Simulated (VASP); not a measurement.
# MoS2 in VASP: further runs, part 2 of 2

VASP 6.6.1.

## (3) Single point, LDA

This run uses another cell than the first one.

Contents of INCAR:

```
SYSTEM = MoS2
PREC     = Accurate       ! precision mode
ENCUT    = 400            ! plane-wave cutoff, eV
EDIFF    = 1E-6           ! SCF threshold, eV
ISMEAR   = -1             ! smearing method
SIGMA    = 0.15           ! smearing width, eV
LREAL    = .FALSE.        ! projectors in reciprocal space
LASPH    = .TRUE.         ! aspherical terms in the spheres
NELM     = 120            ! most SCF steps
ALGO     = Normal         ! electronic algorithm
ISIF     = 2              ! what is computed and relaxed
LWAVE    = .FALSE.        ! write WAVECAR
LCHARG   = .FALSE.        ! write CHGCAR
NBANDS   = 20             ! bands
GGA_COMPAT= .FALSE.      
NELMDL   = -8
```

Contents of KPOINTS:

```
regular mesh
0
G
  6 6 3
  0 0 0
```

Contents of POSCAR:

```
MoS2
1.0
    3.2274600000      0.0000000000      0.0000000000
   -1.6137300000      2.7950700000      0.0000000000
    0.0000000000      0.0000000000     11.3124700000
Mo S
1 2
Direct
    0.0000000000      0.0000000000      0.2790049388
    0.3333333333      0.6666666667      0.1424710819
    0.6666666667      0.3333333333      0.4155387956
```

Potentials or basis: VASP PAW LDA potentials, release 64 (Mo_sv, S).

Run with:

```bash
$ cat potpaw_LDA.64/Mo_sv/POTCAR potpaw_LDA.64/S/POTCAR > POTCAR
$ mpirun -np 1 vasp_std > vasp.out
```

OUTCAR:

```text
SYSTEM = MoS2
   PREC = Accurate
   ENCUT = 400
   EDIFF = 1E-6
   ISMEAR = -1
   LREAL = .FALSE.
   LASPH = .TRUE.
   NELM = 120
   ISIF = 2
   NELMDL = -8

 ion  position               nearest neighbor table
   1  0.000  0.000  0.279-   3 2.42   3 2.42   2 2.42   2 2.42   3 2.42   2 2.42
   2  0.333  0.667  0.142-   1 2.42   1 2.42   1 2.42
   3  0.667  0.333  0.416-   1 2.42   1 2.42   1 2.42

  LATTYP: Found a hexagonal cell.
 ALAT       =     3.2274600000
 C/A-ratio  =     3.5050690016

  Lattice vectors:

 A1 = (   3.2274600000,   0.0000000000,   0.0000000000)
 A2 = (  -1.6137300000,   2.7950700000,   0.0000000000)
 A3 = (   0.0000000000,   0.0000000000,  11.3124700000)

Analysis of symmetry for initial positions (statically):
=====================================================================
 Subroutine PRICEL returns:
 Original cell was already a primitive cell.

 Routine SETGRP: Setting up the symmetry group for a
 hexagonal supercell.

 Subroutine GETGRP returns: Found 12 space group operations
 (whereof  6 operations were pure point group operations)
 out of a pool of 24 trial point group operations.

The static configuration has the point symmetry C_3v.
 The point group associated with its full space group is D_3d.

Analysis of symmetry for dynamics (positions and initial velocities):
=====================================================================
 Subroutine PRICEL returns:
 Original cell was already a primitive cell.

 Routine SETGRP: Setting up the symmetry group for a
 hexagonal supercell.

 Subroutine GETGRP returns: Found 12 space group operations
 (whereof  6 operations were pure point group operations)
 out of a pool of 24 trial point group operations.

The dynamic configuration has the point symmetry C_3v.
 The point group associated with its full space group is D_3d.

 Subroutine INISYM returns: Found 12 space group operations
 (whereof  6 operations are pure point group operations),
 and found     1 'primitive' translations

----------------------------------------------------------------------------------------

                                     Primitive cell

  volume of cell :     102.0495

  direct lattice vectors                    reciprocal lattice vectors
     3.227460000  0.000000000  0.000000000     0.309841175  0.178886396  0.000000000
    -1.613730000  2.795070000  0.000000000     0.000000000  0.357772793  0.000000000
     0.000000000  0.000000000 11.312470000     0.000000000  0.000000000  0.088398024

  length of vectors
     3.227460000  3.227466625 11.312470000     0.357773527  0.357772793  0.088398024

  position of ions in fractional coordinates (direct lattice)
     0.000000000  0.000000000  0.279004939
     0.333333333  0.666666667  0.142471082
     0.666666667  0.333333333  0.415538796

  ion indices of the primitive-cell ions
   primitive index   ion index
                 1           1
                 2           2
                 3           3

----------------------------------------------------------------------------------------

 KPOINTS: regular mesh

Automatic generation of k-mesh.
 Grid dimensions read from file:
 generate k-points for:    6    6    3

 Generating k-lattice:

  Cartesian coordinates                     Fractional coordinates (reciprocal lattice)
     0.051640196  0.029814399  0.000000000     0.166666667  0.000000000  0.000000000
     0.000000000  0.059628799  0.000000000     0.000000000  0.166666667  0.000000000
     0.000000000  0.000000000  0.029466008     0.000000000  0.000000000  0.333333333

  Length of vectors
     0.059628921  0.059628799  0.029466008

  Shift w.r.t. Gamma in fractional coordinates (k-lattice)
     0.000000000  0.000000000  0.000000000

 Subroutine IBZKPT returns following result:
 ===========================================

 Found     17 irreducible k-points:

 Following reciprocal coordinates:
            Coordinates               Weight
  0.000000  0.000000  0.000000      1.000000
  0.166667 -0.000000  0.000000      6.000000
  0.333333 -0.000000  0.000000      6.000000
  0.500000 -0.000000  0.000000      3.000000
  0.166667  0.166667  0.000000      6.000000
  0.333333  0.166667  0.000000     12.000000
[... 9 lines left out ...]
 -0.166667  0.500000  0.333333     12.000000
  0.333333  0.333333  0.333333      4.000000
   k-points           NKPTS =     17   k-points in BZ     NKDIM =     17   number of bands    NBANDS=     20
   number of dos      NEDOS =    301   number of ions     NIONS =      3
   total plane-waves  NPLWV =  46080
   dimension x,y,z NGX =    24 NGY =   24 NGZ =   80
   dimension x,y,z NGXF=    48 NGYF=   48 NGZF=  160
   ions per type =               1   2
   NGX,Y,Z   is equivalent  to a cutoff of  12.36, 12.36, 11.76 a.u.
   NGXF,Y,Z  is equivalent  to a cutoff of  24.72, 24.72, 23.51 a.u.
 SYSTEM =  MoS2
   PREC   = accura    normal or accurate (medium, high low for compatibility)
   ISTART =      0    job   : 0-new  1-cont  2-samecut
   ICHARG =      2    charge: 1-file 2-atom 10-const
   ISPIN  =      1    spin polarized calculation?
   LNONCOLLINEAR =      F non collinear calculations
   LSORBIT =      F    spin-orbit coupling
   LASPH  =      T    aspherical Exc in radial PAW
   ENCUT  =  400.0 eV  29.40 Ry    5.42 a.u.   5.26  5.26 18.45*2*pi/ulx,y,z
   NELM   =    120;   NELMIN=  2; NELMDL= -8     # of ELM steps
   EDIFF  = 0.1E-05   stopping-criterion for ELM
   LREAL  =      F    real-space projection
   EDIFFG = 0.1E-04   stopping-criterion for IOM
   NSW    =      0    number of steps for IOM
   IBRION =     -1    ionic relax: 0-MD 1-quasi-New 2-CG
   NFREE  =      0    steps in history (QN), initial steepest desc. (CG)
   ISIF   =      2    stress and relaxation
   ISYM   =      2    0-nonsym 1-usesym 2-fastsym
   POTIM  = 0.5000    time-step for ionic-motion
   TEBEG  =    0.0;   TEEND  =   0.0 temperature during run
   PSTRESS=    0.0 pullay stress
   NELECT =      26.0000    total number of electrons
   NUPDOWN=      -1.0000    fix difference up-down
   EMIN   =  10.00;   EMAX   =-10.00  energy-range for DOS
   EFERMI =   0.00;   METHOD = LEGACY
   ISMEAR =    -1;   SIGMA  =   0.15  broadening in eV -4-tet -1-fermi 0-gaus
   EFERMI_NEDOS =   21; number of points for ismear=-14 and -15
   IALGO  =     38    algorithm
   IMIX   =      4    mixing-type and parameters
     AMIX     =   0.40;   BMIX     =  1.00
     AMIX_MAG =   1.60;   BMIX_MAG =  1.00
  volume/ion in A,a.u.               =      34.02       229.55
  Fermi-wavevector in a.u.,A,eV,Ry     =   1.037837  1.961227 14.654898  1.077105
  Thomas-Fermi vector in A             =   2.172293
   LORBIT       =      0    0 simple, 1 ext, 2 COOP (PROOUT), +10 PAW based schemes
   GGA     = CA    functional components
   LHFCALC =     F    Hartree Fock is set to
   AEXX    =    0.0000 exact exchange contribution
   IVDW    =     0    specifies the selected vdW correction
   LEPSILON=     F    determine dielectric tensor
   LRPA    =     F    only Hartree local field effects (RPA)
 non-spin polarized calculation
  energy-cutoff  :      400.00
  volume of cell :      102.05
 maximum number of plane-waves:      1871
 NGX is ok and might be reduce to    24

 number of electron      26.0000000 magnetization

 Free energy of the ion-electron system (eV)
  ---------------------------------------------------
  ext. energy  EPLUGINS =         0.00000000
  ---------------------------------------------------
  free energy    TOTEN  =       -23.48112897 eV

  energy without entropy =      -23.39856370  energy(sigma->0) =      -23.43984634

 E-fermi :   1.2875     XC(G=0):  -6.7259

 val. band max:        1.0961969648   @ k =   0.0000   0.0000   0.3333
 cond. band min:       1.5398562681   @ k =   0.1667   0.1667   0.3333
 fundamental gap:      0.4436593033
 Fermi energy:         1.2874583453

 k-point     1 :       0.0000    0.0000    0.0000
  band No.  band energies     occupation
      1     -60.0378      2.00000
      2     -34.2631      2.00000
      3     -34.2328      2.00000
      4     -34.2327      2.00000
      5     -13.2398      2.00000
      6     -12.0121      2.00000
[... 12 lines left out ...]
     19       7.0040      0.00000
[... 352 lines left out ...]
      4     -34.1887      2.00000
      5     -11.2252      2.00000
      6     -11.2252      2.00000
[... 12 lines left out ...]
     19       9.5822      0.00000
     20       9.5822      0.00000

------------------------ aborting loop because EDIFF is reached ----------------------------------------

  FORCE on cell =-STRESS in cart. coord.  units (eV):
  Direction    XX          YY          ZZ          XY          YZ          ZX
  --------------------------------------------------------------------------------------
  -------------------------------------------------------------------------------------
  Total       -2.6286927     -2.6287071     -0.7651787     -0.0000000      0.0000000      0.0000000
  in kB      -41.2704690    -41.2706950    -12.0133030     -0.0000000      0.0000000      0.0000000
  external PRESSURE =     -31.5181556 kB  Pullay stress =       0.0000000 kB

 VOLUME and BASIS-vectors are now :
 -----------------------------------------------------------------------------
  energy-cutoff  :      400.00
  volume of cell :      102.05
      direct lattice vectors                 reciprocal lattice vectors
     3.227460000  0.000000000  0.000000000     0.309841175  0.178886396  0.000000000
    -1.613730000  2.795070000  0.000000000     0.000000000  0.357772793  0.000000000
     0.000000000  0.000000000 11.312470000     0.000000000  0.000000000  0.088398024

 POSITION                                       TOTAL-FORCE (eV/Angst)
 -----------------------------------------------------------------------------------
      0.00000      0.00000      3.15624         0.000000      0.000000     -0.000000
     -0.00000      1.86338      1.61170        -0.000000      0.000000      0.217506
      1.61373      0.93169      4.70077         0.000000      0.000000     -0.217506
 -----------------------------------------------------------------------------------
    total drift:                                0.000000      0.000000     -0.000036

  FREE ENERGIE OF THE ION-ELECTRON SYSTEM (eV)
  ---------------------------------------------------
  free  energy   TOTEN  =       -23.4811289718 eV

  energy  without entropy=      -23.3985636989  energy(sigma->0) =      -23.43984634
```

Wall time 35 s (1 thread of Intel Xeon 8481C, shared host); peak memory 0.17 GiB.

What came out:

- Free energy: -23.4811 eV
- Largest force: 0.218 eV/Å
- Band gap on the k mesh: zero (bands 13 and 14 overlap by 0.88 eV)

Forces in eV/Å, atoms in the order of the input:
```
Mo   0.000  0.000  0.000
S    0.000  0.000  0.218
S    0.000  0.000 -0.218
```

Caveat: the k points lie up to 0.37 Å⁻¹ apart, too coarse for converged energies and pressures of a metal; there is no dipole correction, which matters where the two faces differ.

## (4) Single point, LDA

This run uses another cell than the first one.

Contents of INCAR:

```
SYSTEM = MoS2
PREC = Accurate
ENCUT = 400
EDIFF = 1E-6
ISMEAR = -1
SIGMA = 0.15
LREAL = .FALSE.
LASPH = .TRUE.
NELM = 120
ALGO = Normal
ISIF = 2
LWAVE = .FALSE.
LCHARG = .FALSE.
GGA = CA
NBANDS = 20
GGA_COMPAT = .FALSE.
NELMDL = -8
```

KPOINTS is that of step 3.

Contents of POSCAR:

```
MoS2
1.0
    3.2274600000      0.0000000000      0.0000000000
   -1.6137300000      2.7950700000      0.0000000000
    0.0000000000      0.0000000000      9.3124700000
Mo S
1 2
Direct
    0.0000000000      0.0000000000      0.3389256556
    0.3333333333      0.6666666667      0.1730689968
    0.6666666667      0.3333333333      0.5047823144
```

Potentials or basis: VASP PAW LDA potentials, release 64 (Mo_sv, S).

Run with:

```bash
$ cat potpaw_LDA.64/Mo_sv/POTCAR potpaw_LDA.64/S/POTCAR > POTCAR
$ mpirun -np 1 vasp_std > vasp.out
```

OUTCAR:

```text
SYSTEM = MoS2
   PREC = Accurate
   ENCUT = 400
   EDIFF = 1E-6
   ISMEAR = -1
   LREAL = .FALSE.
   LASPH = .TRUE.
   NELM = 120
   ISIF = 2
   GGA = CA
   NELMDL = -8

 ion  position               nearest neighbor table
   1  0.000  0.000  0.339-   2 2.42   3 2.42   3 2.42   2 2.42   3 2.42   2 2.42
   2  0.333  0.667  0.173-   1 2.42   1 2.42   1 2.42
   3  0.667  0.333  0.505-   1 2.42   1 2.42   1 2.42

  LATTYP: Found a hexagonal cell.
 ALAT       =     3.2274600000
 C/A-ratio  =     2.8853866508

  Lattice vectors:

 A1 = (   3.2274600000,   0.0000000000,   0.0000000000)
 A2 = (  -1.6137300000,   2.7950700000,   0.0000000000)
 A3 = (   0.0000000000,   0.0000000000,   9.3124700000)

Analysis of symmetry for initial positions (statically):
=====================================================================
 Subroutine PRICEL returns:
 Original cell was already a primitive cell.

 Routine SETGRP: Setting up the symmetry group for a
 hexagonal supercell.

 Subroutine GETGRP returns: Found 12 space group operations
 (whereof  6 operations were pure point group operations)
 out of a pool of 24 trial point group operations.

The static configuration has the point symmetry C_3v.
 The point group associated with its full space group is D_3d.

Analysis of symmetry for dynamics (positions and initial velocities):
=====================================================================
 Subroutine PRICEL returns:
 Original cell was already a primitive cell.

 Routine SETGRP: Setting up the symmetry group for a
 hexagonal supercell.

 Subroutine GETGRP returns: Found 12 space group operations
 (whereof  6 operations were pure point group operations)
 out of a pool of 24 trial point group operations.

The dynamic configuration has the point symmetry C_3v.
[... 106 lines left out ...]
   NUPDOWN=      -1.0000    fix difference up-down
   EMIN   =  10.00;   EMAX   =-10.00  energy-range for DOS
   EFERMI =   0.00;   METHOD = LEGACY
   ISMEAR =    -1;   SIGMA  =   0.15  broadening in eV -4-tet -1-fermi 0-gaus
   EFERMI_NEDOS =   21; number of points for ismear=-14 and -15
   IALGO  =     38    algorithm
   IMIX   =      4    mixing-type and parameters
     AMIX     =   0.40;   BMIX     =  1.00
     AMIX_MAG =   1.60;   BMIX_MAG =  1.00
  volume/ion in A,a.u.               =      28.00       188.97
  Fermi-wavevector in a.u.,A,eV,Ry     =   1.107371  2.092628 16.684422  1.226270
  Thomas-Fermi vector in A             =   2.243884
   LORBIT       =      0    0 simple, 1 ext, 2 COOP (PROOUT), +10 PAW based schemes
   GGA     = CA    functional components
   LHFCALC =     F    Hartree Fock is set to
   AEXX    =    0.0000 exact exchange contribution
   IVDW    =     0    specifies the selected vdW correction
   LEPSILON=     F    determine dielectric tensor
   LRPA    =     F    only Hartree local field effects (RPA)
 non-spin polarized calculation
  energy-cutoff  :      400.00
  volume of cell :       84.01
 maximum number of plane-waves:      1542
 NGX is ok and might be reduce to    24

 number of electron      26.0000005 magnetization

 Free energy of the ion-electron system (eV)
  ---------------------------------------------------
  ext. energy  EPLUGINS =         0.00000000
  ---------------------------------------------------
  free energy    TOTEN  =       -23.48215160 eV

  energy without entropy =      -23.39951665  energy(sigma->0) =      -23.44083413

 E-fermi :   2.7436     XC(G=0):  -8.0226

 val. band max:        2.5526149542   @ k =   0.0000   0.0000   0.0000
 cond. band min:       2.9924998310   @ k =   0.1667   0.1667   0.3333
 fundamental gap:      0.4398848768
 Fermi energy:         2.7436325815

 k-point     1 :       0.0000    0.0000    0.0000
  band No.  band energies     occupation
      1     -58.5815      2.00000
      2     -32.8068      2.00000
      3     -32.7765      2.00000
      4     -32.7765      2.00000
      5     -11.7835      2.00000
      6     -10.5553      2.00000
[... 380 lines left out ...]
     19      10.9756      0.00000
     20      10.9756      0.00000

------------------------ aborting loop because EDIFF is reached ----------------------------------------

  FORCE on cell =-STRESS in cart. coord.  units (eV):
  Direction    XX          YY          ZZ          XY          YZ          ZX
  --------------------------------------------------------------------------------------
  -------------------------------------------------------------------------------------
  Total       -2.6300629     -2.6300773     -0.7757794      0.0000000     -0.0000000      0.0000000
  in kB      -50.1600870    -50.1603616    -14.7955243      0.0000000     -0.0000000      0.0000000
  external PRESSURE =     -38.3719910 kB  Pullay stress =       0.0000000 kB

 VOLUME and BASIS-vectors are now :
 -----------------------------------------------------------------------------
  energy-cutoff  :      400.00
  volume of cell :       84.01
      direct lattice vectors                 reciprocal lattice vectors
     3.227460000  0.000000000  0.000000000     0.309841175  0.178886396  0.000000000
    -1.613730000  2.795070000  0.000000000     0.000000000  0.357772793  0.000000000
     0.000000000  0.000000000  9.312470000     0.000000000  0.000000000  0.107382896

 POSITION                                       TOTAL-FORCE (eV/Angst)
 -----------------------------------------------------------------------------------
      0.00000      0.00000      3.15624         0.000000     -0.000000     -0.000000
     -0.00000      1.86338      1.61170        -0.000000      0.000000      0.216122
      1.61373      0.93169      4.70077        -0.000000     -0.000000     -0.216122
 -----------------------------------------------------------------------------------
    total drift:                                0.000000      0.000000      0.000056

  FREE ENERGIE OF THE ION-ELECTRON SYSTEM (eV)
  ---------------------------------------------------
  free  energy   TOTEN  =       -23.4821515993 eV

  energy  without entropy=      -23.3995166510  energy(sigma->0) =      -23.44083413
```

Run time: 16 s. Hardware: 1 thread of Intel Xeon 8481C, shared host; peak memory 0.16 GiB.

Results:

* Free energy: -23.4822 eV
* Largest force: 0.216 eV/Å
* Band gap on the k mesh: zero (bands 13 and 14 overlap by 0.89 eV)

Forces in eV/Å, atoms in the order of the input:
```
Mo   0.000  0.000  0.000
S    0.000  0.000  0.216
S    0.000  0.000 -0.216
```

Levels at points of the mesh, in eV from the Fermi level:
```csv
k point,band 9,band 10,band 11,band 12,band 13,band 14,band 15,band 16,band 17,band 18
"(0.00, 0.00, 0.00)",-3.91,-2.63,-0.86,-0.86,-0.58,-0.19,-0.19,3.41,3.41,4.51
"(0.50, 0.00, 0.00)",-4.60,-3.99,-2.62,-1.79,-1.53,1.02,1.81,3.60,4.38,5.20
```

Caveat: the k points lie up to 0.37 Å⁻¹ apart, too coarse for converged energies and pressures of a metal; there is no dipole correction, which matters where the two faces differ.

## (5) Overview

| cell | gap on the mesh (eV) | largest force (eV/Å) |
| --- | --- | --- |
| a = 3.227, b = 3.227, c = 7.312 Å, angles 90.0, 90.0, 120.0°, 3 atoms | none | 0.17 |
| a = 3.227, b = 3.227, c = 11.312 Å, angles 90.0, 90.0, 120.0°, 3 atoms | none | 0.22 |
| a = 3.227, b = 3.227, c = 9.312 Å, angles 90.0, 90.0, 120.0°, 3 atoms | none | 0.22 |

Alike in all rows: task single point; level LDA; potentials or basis VASP PAW LDA potentials, release 64 (Mo_sv, S); no spin polarisation; k mesh 6 × 6 × 3; cutoff (eV) 400; smearing fermi-dirac 0.15 eV.

Caveats: all runs use coarse meshes; there is no dipole correction, which matters where the two faces differ (at least some runs).

Absolute energies hang on the potentials; compare differences alone.

The gap in the log of VASP goes by the Fermi energy; the results here count the filled bands.